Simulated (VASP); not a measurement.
Runs of VASP 6.6.1 on V2N3. The structure is that of space group P-3m1 (No. 164), or close to it. The cells are those of the table. 

```tsv
cell	gap on the mesh (eV)	pressure (GPa)	largest force (eV/Å)
a = 2.780, b = 2.769, c = 6.196 Å, angles 90.0, 90.0, 120.1°, 5 atoms	none	2.3	0.05
a = 2.780, b = 2.759, c = 6.196 Å, angles 90.0, 90.0, 120.2°, 5 atoms	none	3.9	0.07
a = 2.780, b = 2.738, c = 6.196 Å, angles 90.0, 90.0, 120.5°, 5 atoms	none	7.1	0.14
a = 2.780, b = 2.749, c = 6.196 Å, angles 90.0, 90.0, 120.4°, 5 atoms	none	(a)	0.11
```

Alike in all rows: task single point; level PBEsol; potentials or basis VASP PAW PBE potentials, release 64 (V_sv, N); no spin polarisation; k mesh 18 × 18 × 8; cutoff (eV) 520; smearing gaussian 0.15 eV.

Fill in the values left out.

(a) 5.4.

Caveats: the PAW data sets were made with another functional, which shifts forces and pressure a little; the run has no spin polarisation; the cell stands under pressure (at least some runs).

A gap of «none» marks levels without a gap at the run's occupations.

Run times: 4 timed runs behind this (PBEsol single point; inputs of 5 atoms) took 5.1 to 5.9 min of wall time each, on one MPI rank of Intel Xeon 6975P-C (Granite Rapids). Launch command: `mpirun -np 1 vasp_std > vasp.out`. The hosts were shared with other jobs.
